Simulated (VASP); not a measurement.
A run of VASP 6.6.1 is set up as follows.

INCAR

```
SYSTEM = N
ALGO     = Normal         ! electronic algorithm
DIPOL    = 0.5 0.5 0.707
EDIFF    = 1E-6           ! SCF threshold, eV
ENCUT    = 1000           ! plane-wave cutoff, eV
GGA      = PE             ! functional
GGA_COMPAT= .False.      
IDIPOL   = 3            
ISIF     = 2              ! what is computed and relaxed
ISMEAR   = 0              ! smearing method
IVDW     = 12             ! dispersion correction
LASPH    = .True.         ! aspherical terms in the spheres
LCHARG   = .False.        ! write CHGCAR
LDIPOL   = .True.       
LREAL    = .False.        ! projectors in reciprocal space
LWAVE    = .False.        ! write WAVECAR
NBANDS   = 12             ! bands
NELM     = 120            ! most SCF steps
NELMDL   = -8           
PREC     = Accurate       ! precision mode
SIGMA    = 0.05           ! smearing width, eV
```

File KPOINTS:

```
k-points
0
Gamma
  3 2 1
  0 0 0
```

The input POSCAR:

```
N
1.0
    5.0301999808      0.0000000000      0.0000000000
    0.0000000000      7.1137770343      0.0000000000
    0.0000000000      0.0000000000     24.3983499760
N
2
Direct
    0.5075824515      1.0887585468      0.7063809574
    0.7105060162      1.0303784930      0.7079521136
```

Potentials or basis: VASP PAW PBE potentials, release 64 (N_h).

Run with:

```bash
$ cat potpaw_PBE.64/N_h/POTCAR > POTCAR
$ mpirun -np 1 vasp_std > vasp.out
```

(1) What does it give for the gap between the frontier levels?

(2) What does it give for the dispersion energy per atom?

Results:

(1) 8.16 eV.

(2) -0.009 eV.

Caveat: the k points lie up to 0.44 Å⁻¹ apart.

The PBE+D3(BJ) single point behind this (2 atoms in its input) took 3.6 min of wall time on one MPI rank of Intel Xeon 6975P-C (Granite Rapids). The host was shared with other jobs, which can slow a run.
